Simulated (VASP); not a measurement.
Wanted: the native input for a VASP 6.6.1 run.

```
Task                   : single point
Functional             : PBEsol
Potentials or basis    : VASP PAW PBE potentials, release 64 (Mg, S)
Cutoff                 : 600 eV
k mesh                 : 6 × 4 × 6
Occupations            : gaussian, width 0.02 eV
Spin                   : no spin polarisation
Dipole correction      : no
Further INCAR settings : ALGO = Normal; EDIFF = 1e-06; NBANDS = 16
```

The structure of MgS lies in POSCAR:

```
MgS
1.0
    3.9962472018      0.0000000000      0.0000000000
    0.0000000000      5.6515469732      0.0000000000
    0.0000000000      0.0000000000      3.9962472018
Mg S
2 2
Direct
    0.0000000000      0.0000000000      0.0000000000
    0.5000000000      0.5000000000      0.5000000000
    0.5000000000      0.2500000000      0.0000000000
    0.0000000000      0.7500000000      0.5000000000
```

The input as run:

INCAR

```
SYSTEM = MgS
PREC     = Accurate       ! precision mode
ENCUT    = 600            ! plane-wave cutoff, eV
EDIFF    = 1E-6           ! SCF threshold, eV
ISMEAR   = 0              ! smearing method
SIGMA    = 0.02           ! smearing width, eV
LREAL    = .False.        ! projectors in reciprocal space
LASPH    = .True.         ! aspherical terms in the spheres
NELM     = 120            ! most SCF steps
ALGO     = Normal         ! electronic algorithm
ISIF     = 2              ! what is computed and relaxed
LWAVE    = .False.        ! write WAVECAR
LCHARG   = .True.         ! write CHGCAR
GGA      = PS             ! functional
LELF     = .True.         ! ELF
LVHAR    = .True.       
NBANDS   = 16             ! bands
GGA_COMPAT= .False.
```

KPOINTS

```
Automatic mesh
0
Gamma
  6 4 6
  0 0 0
```

Potentials or basis: VASP PAW PBE potentials, release 64 (Mg, S).

Run with:

```bash
$ cat potpaw_PBE.64/Mg/POTCAR potpaw_PBE.64/S/POTCAR > POTCAR
$ mpirun -np 1 vasp_std > vasp.out
```

It gave:

```
Pressure               : -0.1 GPa
Band gap on the k mesh : 3.32 eV
```

Caveat: the PAW data sets were made with another functional, which shifts forces and pressure a little.

Wall time 19 s on 1 thread of Intel(R) Xeon(R) Processor (Emerald Rapids), on a shared host, peak memory 0.23 GiB.
